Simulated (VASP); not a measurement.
# ZnO (P6_3mc) in VASP: further runs

ZnO is run at these levels: PBE, RPBE, PBE+D3(BJ); tasks: relaxation of cell and atoms, single point.

Program: VASP 6.6.1. These are calculated values, not measurements. Logs are shortened: lines on timing, memory, paths and dates and some standing lists are left out, and cuts for length are marked.

**Measured values to compare with.**

“Electronic structure of alkaline earth and post-transition metal oxides”, 2009, arxiv:0908.1581 quotes, for a bulk crystal of ZnO: band gap 3.37 eV.

How close the calculation comes is told below.

## 1. The cell of the first run

The structure is hexagonal, space group P6_3mc (No. 186). Conventional cell: a = 3.249 Å, b = 3.249 Å, c = 5.206 Å, α = 90.00°, β = 90.00°, γ = 120.00°. Within 2.6 Å of Zn (site symmetry 3m) lie 4 O at 1.97 to 1.98 Å. Within 2.6 Å of O (site symmetry 3m) lie 4 Zn at 1.97 to 1.98 Å.

## 2. Relaxation of cell and atoms, PBE

File INCAR:

```
PREC = Accurate ; ENCUT = 600
EDIFF = 1E-7 ; ISMEAR = -1
SIGMA = 0.1 ; LREAL = F
LASPH = T ; NELM = 120
ALGO = Normal ; ISIF = 3
LWAVE = F ; LCHARG = F
GGA = PE ; IBRION = 2
NSW = 50 ; EDIFFG = -0.01
GGA_COMPAT = F ; NELMIN = 4
```

File KPOINTS:

```
regular mesh
0
Gamma
  7 7 4
```

File POSCAR:

```
ZnO
1.0
    3.2493080000      0.0000000000      0.0000000000
   -1.6246540000      2.8139832700      0.0000000000
    0.0000000000      0.0000000000      5.2057090000
Zn O
2 2
Direct
    0.3333333333      0.6666666667      0.5000000000
    0.6666666667      0.3333333333      0.0000000000
    0.6666666667      0.3333333333      0.3790100000
    0.3333333333      0.6666666667      0.8790100000
```

Potentials or basis: VASP PAW PBE potentials, release 64 (Zn, O).

Started as:

```
> cat potpaw_PBE.64/Zn/POTCAR potpaw_PBE.64/O/POTCAR > POTCAR
> mpirun -np 1 vasp_std > vasp.out
```

OUTCAR:

```text
PREC = Accurate
   ENCUT = 600
   EDIFF = 1E-7
   ISMEAR = -1
   LREAL = F
   LASPH = T
   NELM = 120
   ISIF = 3
   GGA = PE
   IBRION = 2
   NSW = 50
   EDIFFG = -0.01
   NELMIN = 4

 ion  position               nearest neighbor table
   1  0.333  0.667  0.500-   4 1.97   3 1.98   3 1.98   3 1.98
   2  0.667  0.333  0.000-   3 1.97   4 1.98   4 1.98   4 1.98
   3  0.667  0.333  0.379-   2 1.97   1 1.98   1 1.98   1 1.98
   4  0.333  0.667  0.879-   1 1.97   2 1.98   2 1.98   2 1.98

  LATTYP: Found a hexagonal cell.
 ALAT       =     3.2493080000
 C/A-ratio  =     1.6020977390

  Lattice vectors:

 A1 = (   3.2493080000,   0.0000000000,   0.0000000000)
 A2 = (  -1.6246540000,   2.8139832700,   0.0000000000)
 A3 = (   0.0000000000,   0.0000000000,   5.2057090000)

Analysis of symmetry for initial positions (statically):
=====================================================================
 Subroutine PRICEL returns:
 Original cell was already a primitive cell.

 Routine SETGRP: Setting up the symmetry group for a
 hexagonal supercell.

 Subroutine GETGRP returns: Found 12 space group operations
 (whereof  6 operations were pure point group operations)
 out of a pool of 24 trial point group operations.

The static configuration has the point symmetry C_3v.
 The point group associated with its full space group is C_6v.

Analysis of symmetry for dynamics (positions and initial velocities):
=====================================================================
 Subroutine PRICEL returns:
 Original cell was already a primitive cell.

 Routine SETGRP: Setting up the symmetry group for a
 hexagonal supercell.

 Subroutine GETGRP returns: Found 12 space group operations
 (whereof  6 operations were pure point group operations)
 out of a pool of 24 trial point group operations.

The dynamic configuration has the point symmetry C_3v.
 The point group associated with its full space group is C_6v.

 Subroutine INISYM returns: Found 12 space group operations
 (whereof  6 operations are pure point group operations),
 and found     1 'primitive' translations

----------------------------------------------------------------------------------------

                                     Primitive cell

  volume of cell :      47.5984

  direct lattice vectors                    reciprocal lattice vectors
     3.249308000  0.000000000  0.000000000     0.307757836  0.177684070  0.000000000
    -1.624654000  2.813983270  0.000000000     0.000000000  0.355368140  0.000000000
     0.000000000  0.000000000  5.205709000     0.000000000  0.000000000  0.192096792

  length of vectors
     3.249308000  3.249307998  5.205709000     0.355368140  0.355368140  0.192096792

  position of ions in fractional coordinates (direct lattice)
     0.333333333  0.666666667  0.500000000
     0.666666667  0.333333333  0.000000000
     0.666666667  0.333333333  0.379010000
     0.333333333  0.666666667  0.879010000

  ion indices of the primitive-cell ions
   primitive index   ion index
                 1           1
                 2           2
                 3           3
                 4           4

----------------------------------------------------------------------------------------

 KPOINTS: regular mesh

Automatic generation of k-mesh.
 Grid dimensions read from file:
 generate k-points for:    7    7    4

 Generating k-lattice:

  Cartesian coordinates                     Fractional coordinates (reciprocal lattice)
     0.043965405  0.025383439  0.000000000     0.142857143  0.000000000  0.000000000
     0.000000000  0.050766877  0.000000000     0.000000000  0.142857143  0.000000000
     0.000000000  0.000000000  0.048024198     0.000000000  0.000000000  0.250000000

  Length of vectors
     0.050766877  0.050766877  0.048024198

  Shift w.r.t. Gamma in fractional coordinates (k-lattice)
     0.000000000  0.000000000  0.000000000

 Subroutine IBZKPT returns following result:
 ===========================================

 Found     24 irreducible k-points:

 Following reciprocal coordinates:
            Coordinates               Weight
  0.000000  0.000000  0.000000      1.000000
  0.142857 -0.000000  0.000000      6.000000
  0.285714  0.000000  0.000000      6.000000
  0.428571 -0.000000  0.000000      6.000000
  0.142857  0.142857  0.000000      6.000000
  0.285714  0.142857  0.000000     12.000000
[... 16 lines left out ...]
  0.428571  0.142857  0.500000      6.000000
  0.285714  0.285714  0.500000      6.000000
   k-points           NKPTS =     24   k-points in BZ     NKDIM =     24   number of bands    NBANDS=     22
   number of dos      NEDOS =    301   number of ions     NIONS =      4
   total plane-waves  NPLWV =  32928
   dimension x,y,z NGX =    28 NGY =   28 NGZ =   42
   dimension x,y,z NGXF=    56 NGYF=   56 NGZF=   84
   ions per type =               2   2
   NGX,Y,Z   is equivalent  to a cutoff of  14.33, 14.33, 13.41 a.u.
   NGXF,Y,Z  is equivalent  to a cutoff of  28.65, 28.65, 26.83 a.u.
 SYSTEM =  unknown system
   PREC   = accura    normal or accurate (medium, high low for compatibility)
   ISTART =      0    job   : 0-new  1-cont  2-samecut
   ICHARG =      2    charge: 1-file 2-atom 10-const
   ISPIN  =      1    spin polarized calculation?
   LNONCOLLINEAR =      F non collinear calculations
   LSORBIT =      F    spin-orbit coupling
   LASPH  =      T    aspherical Exc in radial PAW
   ENCUT  =  600.0 eV  44.10 Ry    6.64 a.u.   6.49  6.49 10.40*2*pi/ulx,y,z
   NELM   =    120;   NELMIN=  4; NELMDL= -5     # of ELM steps
   EDIFF  = 0.1E-06   stopping-criterion for ELM
   LREAL  =      F    real-space projection
   EDIFFG = -.1E-01   stopping-criterion for IOM
   NSW    =     50    number of steps for IOM
   IBRION =      2    ionic relax: 0-MD 1-quasi-New 2-CG
   NFREE  =      1    steps in history (QN), initial steepest desc. (CG)
   ISIF   =      3    stress and relaxation
   ISYM   =      2    0-nonsym 1-usesym 2-fastsym
   POTIM  = 0.5000    time-step for ionic-motion
   TEBEG  =    0.0;   TEEND  =   0.0 temperature during run
   PSTRESS=    0.0 pullay stress
   NELECT =      36.0000    total number of electrons
   NUPDOWN=      -1.0000    fix difference up-down
   EMIN   =  10.00;   EMAX   =-10.00  energy-range for DOS
   EFERMI =   0.00;   METHOD = LEGACY
   ISMEAR =    -1;   SIGMA  =   0.10  broadening in eV -4-tet -1-fermi 0-gaus
   EFERMI_NEDOS =   21; number of points for ismear=-14 and -15
   IALGO  =     38    algorithm
   IMIX   =      4    mixing-type and parameters
     AMIX     =   0.40;   BMIX     =  1.00
     AMIX_MAG =   1.60;   BMIX_MAG =  1.00
  volume/ion in A,a.u.               =      11.90        80.30
  Fermi-wavevector in a.u.,A,eV,Ry     =   1.491574  2.818667 30.270160  2.224794
  Thomas-Fermi vector in A             =   2.604212
   LORBIT       =      0    0 simple, 1 ext, 2 COOP (PROOUT), +10 PAW based schemes
   GGA     = PE    functional components
   LHFCALC =     F    Hartree Fock is set to
   AEXX    =    0.0000 exact exchange contribution
   IVDW    =     0    specifies the selected vdW correction
   LEPSILON=     F    determine dielectric tensor
   LRPA    =     F    only Hartree local field effects (RPA)
 conjugate gradient relaxation of ions
 non-spin polarized calculation
  energy-cutoff  :      600.00
  volume of cell :       47.60
 maximum number of plane-waves:      1616
 NGX is ok and might be reduce to    28

--------------------------------------- Ionic step        1  -------------------------------------------

 number of electron      36.0000008 magnetization

 Free energy of the ion-electron system (eV)
  ---------------------------------------------------
  ext. energy  EPLUGINS =         0.00000000
  ---------------------------------------------------
  free energy    TOTEN  =       -17.82544410 eV

  energy without entropy =      -17.82485843  energy(sigma->0) =      -17.82515126

------------------------ aborting loop because EDIFF is reached ----------------------------------------

  FORCE on cell =-STRESS in cart. coord.  units (eV):
  Direction    XX          YY          ZZ          XY          YZ          ZX
  --------------------------------------------------------------------------------------
  -------------------------------------------------------------------------------------
  Total        1.5516196      1.5516196      2.0722655      0.0000000     -0.0000000      0.0000000
  in kB       52.2280194     52.2280193     69.7531304      0.0000000     -0.0000000      0.0000000
  external PRESSURE =      58.0697230 kB  Pullay stress =       0.0000000 kB

 VOLUME and BASIS-vectors are now :
 -----------------------------------------------------------------------------
  energy-cutoff  :      600.00
  volume of cell :       47.60
      direct lattice vectors                 reciprocal lattice vectors
     3.249308000  0.000000000  0.000000000     0.307757836  0.177684070  0.000000000
    -1.624654000  2.813983270  0.000000000     0.000000000  0.355368140  0.000000000
     0.000000000  0.000000000  5.205709000     0.000000000  0.000000000  0.192096792
[... 115 lines left out ...]
 POSITION                                       TOTAL-FORCE (eV/Angst)
 -----------------------------------------------------------------------------------
     -0.00000      1.89968      2.64427         0.000000     -0.000000      0.002337
      1.64517      0.94984      5.29103        -0.000000     -0.000000      0.002337
      1.64517      0.94984      2.00879         0.000000      0.000000     -0.002337
     -0.00000      1.89968      4.65555        -0.000000      0.000000     -0.002337
 -----------------------------------------------------------------------------------
    total drift:                                0.000000      0.000001      0.000925

  FREE ENERGIE OF THE ION-ELECTRON SYSTEM (eV)
  ---------------------------------------------------
  free  energy   TOTEN  =       -17.8610610058 eV

  energy  without entropy=      -17.8602662561  energy(sigma->0) =      -17.86066363

--------------------------------------- Ionic step        5  -------------------------------------------

 number of electron      36.0000015 magnetization

 Free energy of the ion-electron system (eV)
  ---------------------------------------------------
  ext. energy  EPLUGINS =         0.00000000
  ---------------------------------------------------
  free energy    TOTEN  =       -17.86112369 eV

  energy without entropy =      -17.86033276  energy(sigma->0) =      -17.86072823

 E-fermi :   1.3133     XC(G=0): -10.6959

 val. band max:        0.8457534929   @ k =   0.0000   0.0000   0.0000
 cond. band min:       1.5684389594   @ k =   0.0000   0.0000   0.0000
 fundamental gap:      0.7226854664
 Fermi energy:         1.3133131196

 k-point     1 :       0.0000    0.0000    0.0000
  band No.  band energies     occupation
      1     -16.9291      2.00000
      2     -16.2674      2.00000
      3      -4.6685      2.00000
      4      -4.6685      2.00000
      5      -4.6190      2.00000
      6      -4.4902      2.00000
[... 14 lines left out ...]
     21       8.9160      0.00000
     22      13.5271      0.00000
[... 595 lines left out ...]
 POSITION                                       TOTAL-FORCE (eV/Angst)
 -----------------------------------------------------------------------------------
     -0.00000      1.89827      2.64530         0.000000     -0.000000      0.009457
      1.64395      0.94913      5.29298        -0.000000     -0.000000      0.009457
      1.64395      0.94913      2.00938        -0.000000      0.000000     -0.009457
     -0.00000      1.89827      4.65706         0.000000      0.000000     -0.009457
 -----------------------------------------------------------------------------------
    total drift:                                0.000000      0.000001      0.000499

  FREE ENERGIE OF THE ION-ELECTRON SYSTEM (eV)
  ---------------------------------------------------
  free  energy   TOTEN  =       -17.8611236944 eV

  energy  without entropy=      -17.8603327640  energy(sigma->0) =      -17.86072823

 reached required accuracy - stopping structural energy minimisation
```

Wall time 2.5 min (1 thread of Intel Xeon 8481C, shared host); peak memory 0.19 GiB.

Results:

```yaml
Free_energy: -17.8611 eV
Relaxed_volume: 12.39 Å³/atom
Relaxed_cell: a = 3.288 Å, b = 3.288 Å, c = 5.295 Å, α = 90.00°, β = 90.00°, γ = 120.00°
Space_group_after_relaxing_to_0.1_Å: P6_3mc (No. 186)
Energy_gained_by_relaxing: 8.9 meV/atom
Ionic_steps: 5
Pressure_after_relaxing: 0.0 GPa
Largest_force_after_relaxing: 0.009 eV/Å
Band_gap_on_the_k_mesh: 0.72 eV
```

Forces on the atoms (eV/Å):
```
Zn   0.000  0.000  0.009
Zn   0.000  0.000  0.009
O    0.000  0.000 -0.009
O    0.000  0.000 -0.009
```

The path:
```csv
step,energy change (eV),largest force (eV/Å),pressure (GPa),volume (Å³)
1,0.0000,0.0742,5.81,47.60
2,-0.0272,0.0271,-2.53,50.63
3,-0.0356,0.0013,0.01,49.59
4,-0.0356,0.0023,-0.11,49.63
5,-0.0357,0.0095,0.05,49.58
```

Final structure:
```
Zn O
1.0
     3.28790    0.00000    0.00000
    -1.64395    2.84740    0.00000
     0.00000    0.00000    5.29536
Zn O
2 2
Direct
  0.33333 0.66667 0.49955
  0.66667 0.33333 0.99955
  0.66667 0.33333 0.37946
  0.33333 0.66667 0.87946
```

Caveat: semilocal functionals underestimate gaps, and a narrow one can read as zero.

## 3. Single point, RPBE

This run uses another cell than the first one, of 12.75 Å³/atom.

File INCAR:

```
SYSTEM = ZnO
ALGO = Normal
EDIFF = 1E-6
ENCUT = 600
GGA = RP
GGA_COMPAT = .FALSE.
ISIF = 2
ISMEAR = -1
LASPH = .TRUE.
LCHARG = .FALSE.
LREAL = .FALSE.
LWAVE = .FALSE.
NBANDS = 26
NELM = 120
PREC = Accurate
SIGMA = 0.1
```

File KPOINTS:

```
k-points
0
G
  7 7 4
  0 0 0
```

File POSCAR:

```
ZnO
1.0
    3.3179017513      0.0000000000      0.0000000000
   -1.6589508757      2.8733872039      0.0000000000
    0.0000000000      0.0000000000      5.3513166435
Zn O
2 2
Direct
    0.3333333333      0.6666666667      0.4998206942
    0.6666666667      0.3333333333     -0.0001793058
    0.6666666667      0.3333333333      0.3791893058
    0.3333333333      0.6666666667      0.8791893058
```

Potentials or basis: VASP PAW PBE potentials, release 64 (Zn, O).

Started as:

```
> cat potpaw_PBE.64/Zn/POTCAR potpaw_PBE.64/O/POTCAR > POTCAR
> mpirun -np 1 vasp_std > vasp.out
```

Run time: 36 s. Hardware: 1 thread of Intel Xeon (Emerald Rapids), shared host; peak memory 0.19 GiB.

The run converged. Its results:

| Quantity | Value |
| --- | --- |
| Free energy | -16.3793 eV |
| Pressure | 0.8 GPa |
| Band gap on the k mesh | 0.78 eV |

Levels at points of the mesh, in eV from the valence-band top:
```tsv
k point	band 15	band 16	band 17	band 18	band 19	band 20	band 21	band 22
(0.00, 0.00, 0.00)	-0.71	-0.07	0.00	0.00	0.78	5.06	8.08	12.65
(0.00, 0.00, 0.50)	-0.35	-0.35	-0.35	-0.35	3.37	3.37	9.90	9.90
```

Caveat: semilocal functionals underestimate gaps, and a narrow one can read as zero; the PAW data sets were made with another functional, which shifts forces and pressure a little.

## 4. Single point, PBE+D3(BJ)

This run uses another cell than the first one, of 12.05 Å³/atom.

File INCAR:

```
SYSTEM = ZnO
PREC = Accurate
ENCUT = 600
EDIFF = 1E-6
ISMEAR = -1
SIGMA = 0.1
LREAL = .FALSE.
LASPH = .TRUE.
NELM = 120
ALGO = Normal
ISIF = 2
LWAVE = .FALSE.
LCHARG = .FALSE.
GGA = PE
IVDW = 12
NBANDS = 26
GGA_COMPAT = .FALSE.
```

File KPOINTS:

```
Automatic mesh
0
G
  7 7 4
  0 0 0
```

File POSCAR:

```
ZnO
1.0
    3.2541983590      0.0000000000      0.0000000000
   -1.6270991795      2.8182184478      0.0000000000
    0.0000000000      0.0000000000      5.2556633046
Zn O
2 2
Direct
    0.3333333333      0.6666666667      0.5001259370
    0.6666666667      0.3333333333      0.0001259370
    0.6666666667      0.3333333333      0.3788840630
    0.3333333333      0.6666666667      0.8788840630
```

Started as:

```
> cat potpaw_PBE.64/Zn/POTCAR potpaw_PBE.64/O/POTCAR > POTCAR
> mpirun -np 1 vasp_std > vasp.out
```

It took 48 s on 1 thread of Intel Xeon (Emerald Rapids), shared host; peak memory 0.19 GiB.

The run converged. Its results:

* Free energy: -18.7314 eV
* Pressure: 0.9 GPa
* Band gap on the k mesh: 0.76 eV
* Dispersion energy per atom: -0.221 eV

Forces on the atoms (eV/Å):
```
Zn   0.000  0.000 -0.002
Zn   0.000  0.000 -0.002
O    0.000  0.000  0.002
O    0.000  0.000  0.002
```

Levels at points of the mesh, in eV from the valence-band top:
```csv
k point,band 14,band 15,band 16,band 17,band 18,band 19,band 20,band 21,band 22,band 23
"(0.00, 0.00, 0.00)",-0.78,-0.78,-0.08,0.00,0.00,0.76,5.18,8.14,12.85,12.85
"(0.00, 0.00, 0.50)",-2.24,-0.39,-0.39,-0.39,-0.39,3.42,3.42,10.01,10.01,13.14
```

Caveat: semilocal functionals underestimate gaps, and a narrow one can read as zero.

## 5. Overview

| task | level | cell | gap on the mesh (eV) | pressure (GPa) |
| --- | --- | --- | --- | --- |
| relaxation of cell and atoms | PBE | relaxed from a = 3.249, b = 3.249, c = 5.206 Å, angles 90.0, 90.0, 120.0°, 4 atoms, atomic positions A | 0.72 | 0.0 |
| single point | RPBE | a = 3.318, b = 3.318, c = 5.351 Å, angles 90.0, 90.0, 120.0°, 4 atoms, atomic positions B | 0.78 | 0.8 |
| single point | PBE+D3(BJ) | a = 3.254, b = 3.254, c = 5.256 Å, angles 90.0, 90.0, 120.0°, 4 atoms, atomic positions C | 0.76 | 0.9 |

Alike in all rows: potentials or basis VASP PAW PBE potentials, release 64 (Zn, O); no spin polarisation; k mesh 7 × 7 × 4; cutoff (eV) 600; smearing fermi-dirac 0.1 eV.

Caveats: semilocal functionals underestimate gaps, and a narrow one can read as zero; the PAW data sets were made with another functional, which shifts forces and pressure a little (at least some runs).

Absolute energies hang on the potentials; compare differences alone.

## 6. Against experiment

Step 3. Measured gap of ZnO: 3.37 eV (quoted in “Electronic structure of alkaline earth and post-transition metal oxides”, 2009, arxiv:0908.1581). This calculation gives 0.78 eV (-2.59 eV). So large a miss can be the level of theory's own, or it may mean another phase, state or a wrong row. The value is that of RPBE, without temperature or zero-point motion. Semilocal functionals fall short of measured gaps as a rule.

Step 4. A measured gap of ZnO is 3.37 eV (quoted in “Electronic structure of alkaline earth and post-transition metal oxides”, 2009, arxiv:0908.1581); the calculated 0.76 eV misses it by -2.61 eV. So large a miss can be the level of theory's own, or it may mean another phase, state or a wrong row. The value is that of PBE+D3(BJ), without temperature or zero-point motion. Semilocal functionals fall short of measured gaps as a rule.
